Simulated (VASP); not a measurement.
Crystal: Hg2H3F.

```
CELL_PARAMETERS angstrom
3.49797 2.01955 2.48368
-3.49797 2.01955 2.48368
0.00000 -4.03911 2.48368
ATOMIC_POSITIONS crystal
Hg 0.77080 0.77080 0.77080
Hg 0.22920 0.22920 0.22920
H 0.00000 0.50000 0.00000
H 0.00000 0.00000 0.50000
H 0.50000 0.00000 0.00000
F 0.50000 0.50000 0.50000
```

The cell was generated, and may not be a known phase.

- Program: VASP 6.6.1
- Task: relaxation of cell and atoms
- Functional: PBE
- Potentials or basis: VASP PAW PBE potentials, release 64 (Hg, H, F)
- Cutoff: 600 eV
- k mesh: 3 × 3 × 3
- Occupations: gaussian, width 0.15 eV
- Spin: no spin polarisation

At the start: pressure 1.0 GPa; volume 17.55 Å³/atom.

Q: Where does the relaxation end?

A: Over 9 steps the energy falls by 262.1 meV/atom and the volume is 15.12 Å³/atom (-13.8 %); space group R-3m (No. 166, to 0.1 Å) before and after.

Step by step:
```tsv
step	energy change (eV)	largest force (eV/Å)	pressure (GPa)	volume (Å³)
1	0.0000	3.7210	0.99	105.27
2	-1.2393	0.1342	-5.33	106.19
3	-1.2428	0.1715	-5.35	106.20
4	-1.4970	0.2094	-2.99	97.42
5	-1.5587	0.2633	-0.77	92.13
6	-1.5598	0.2748	-0.34	91.28
7	-1.5597	0.2708	-0.49	91.56
8	-1.5699	0.1559	-0.26	91.09
9	-1.5724	0.0532	-0.04	90.73
```

Final structure:
```
Hg H F
1.0
     3.13431    1.80959    2.66601
    -3.13431    1.80959    2.66601
     0.00000   -3.61919    2.66601
Hg H F
2 3 1
Direct
  0.79367 0.79367 0.79367
  0.20633 0.20633 0.20633
  0.00000 0.50000 0.00000
  0.00000 0.00000 0.50000
  0.50000 0.00000 0.00000
  0.50000 0.50000 0.50000
```

Caveat: the k points lie up to 0.47 Å⁻¹ apart in the final cell; the relaxation stopped at a loose force limit of 0.08 eV/Å, so its end isn't a converged minimum.

Cost: the PBE cell relaxation behind this (6 atoms in its input) took 2.9 min of wall time on one MPI rank of Intel Xeon 8481C. Launch command: `mpirun -np 1 vasp_std > vasp.out`. The host was shared with other jobs.
